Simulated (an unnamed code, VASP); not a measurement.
**Ru in VASP and in the unnamed code**

Contents of POSCAR:

```
Ru
1.0
    2.7028907931      0.0000000000      0.0000000000
   -1.3514453966      2.3407720905      0.0000000000
    0.0000000000      0.0000000000     11.1075000000
Ru
3
Direct
    0.0000000000      0.0000000000      0.3151033582
    0.3333333333      0.6666666667      0.5000000487
    0.0000000000      0.0000000000      0.6848966418
```

The input INCAR.step1:

```
SYSTEM = Ru
PREC     = Accurate       ! precision mode
ENCUT    = 580            ! plane-wave cutoff, eV
ISMEAR   = -1             ! smearing method
SIGMA    = 0.05           ! smearing width, eV
LREAL    = .False.        ! projectors in reciprocal space
LASPH    = .True.         ! aspherical terms in the spheres
NELM     = 120            ! most SCF steps
LDIPOL   = .True.       
IDIPOL   = 3            
DIPOL    = 0.5 0.5 0.500
NBANDS   = 31             ! bands
GGA      = PE             ! functional
ALGO     = Normal         ! electronic algorithm
EDIFF    = 1E-5           ! SCF threshold, eV
LWAVE    = .True.         ! write WAVECAR
LCHARG   = .False.        ! write CHGCAR
GGA_COMPAT= .False.      
NELMDL   = -8
```

INCAR.step2

```
SYSTEM = Ru
PREC     = Accurate       ! precision mode
ENCUT    = 580            ! plane-wave cutoff, eV
EDIFF    = 1E-6           ! SCF threshold, eV
ISMEAR   = -1             ! smearing method
SIGMA    = 0.05           ! smearing width, eV
LREAL    = .False.        ! projectors in reciprocal space
LASPH    = .True.         ! aspherical terms in the spheres
NELM     = 120            ! most SCF steps
ALGO     = Normal         ! electronic algorithm
ISIF     = 2              ! what is computed and relaxed
LWAVE    = .False.        ! write WAVECAR
LCHARG   = .False.        ! write CHGCAR
LDIPOL   = .True.       
IDIPOL   = 3            
DIPOL    = 0.5 0.5 0.500
METAGGA  = R2SCAN         ! meta-GGA
LMIXTAU  = .True.       
NBANDS   = 31             ! bands
ISTART   = 1            
GGA_COMPAT= .False.
```

Contents of KPOINTS:

```
regular mesh
0
Gamma
  15 15 1
  0 0 0
```

Input for the unnamed code:

```yaml
crystal:
  lattice:
    - [2.7028907931, 0.0, 0.0]
    - [-1.3514453966, 2.3407720905, 0.0]
    - [0.0, 0.0, 11.1075]
  atoms:
    - { symbol: Ru, position: [0.0, 0.0, 0.3151033582] }
    - { symbol: Ru, position: [0.3333333333, 0.6666666667, 0.5000000487] }
    - { symbol: Ru, position: [0.0, 0.0, 0.6848966418] }
kpoints:
  mp_grid: { grid: [15, 15, 1] }
scf:
  occupations: { method: fermi_dirac, width: 0.05 }
hamiltonian:
  xc: r2scan
  pseudopotentials: { kind: paw }
output:
  forces: true
  stress: true
  eigenvalues: true
efield:
  axis: 3
  amplitude: 0
  dipole_correction: true
```

Alike in both runs: task single point; functional r2SCAN; k mesh 15 × 15 × 1; occupations fermi-dirac, width 0.05 eV; no spin polarisation.

|  | VASP | unnamed code |
| --- | --- | --- |
| version | VASP 6.6.1 | unnamed code |
| potentials or method | VASP PAW PBE potentials, release 64 (Ru_sv) | PAW with the unnamed code's default frozen-core files, scalar-relativistic |
| plane-wave cutoff (eV) | 580 | 500 |
| valence electrons in the cell | 48 | 48 |

The unnamed code gave:

| Quantity | Value |
| --- | --- |
| rms of the force components (eV/Å) | 0.004 |

Which values does VASP return?

rms of the force components (eV/Å): 0.010.

VASP's potentials were made for PBE, not for r2SCAN. Atom by atom the forces differ by 0.005 eV/Å (rms over components). The unnamed code's warnings: vacuum density over bound.

Cost of the runs:

|  | VASP | unnamed code |
| --- | --- | --- |
| wall time | not given | 7.5 s |
| run on | 1 core | 1 thread |
| processor | Intel Xeon 6975P-C (Granite Rapids) | Intel Xeon Platinum 8488C (Sapphire Rapids) |
| launch command | `mpirun -np 1 vasp_std > vasp.out` | `dft run input.yaml --threads 1 --pin off --max-ram 3584MiB --backend cpu --events-out ev --progress --plain --runs-dir out` |

Each time is that of a single run on a host shared with other jobs, which can slow it. A run may also have computed things that aren't shown. The unnamed code was a development build. These times show the scale of the cost.
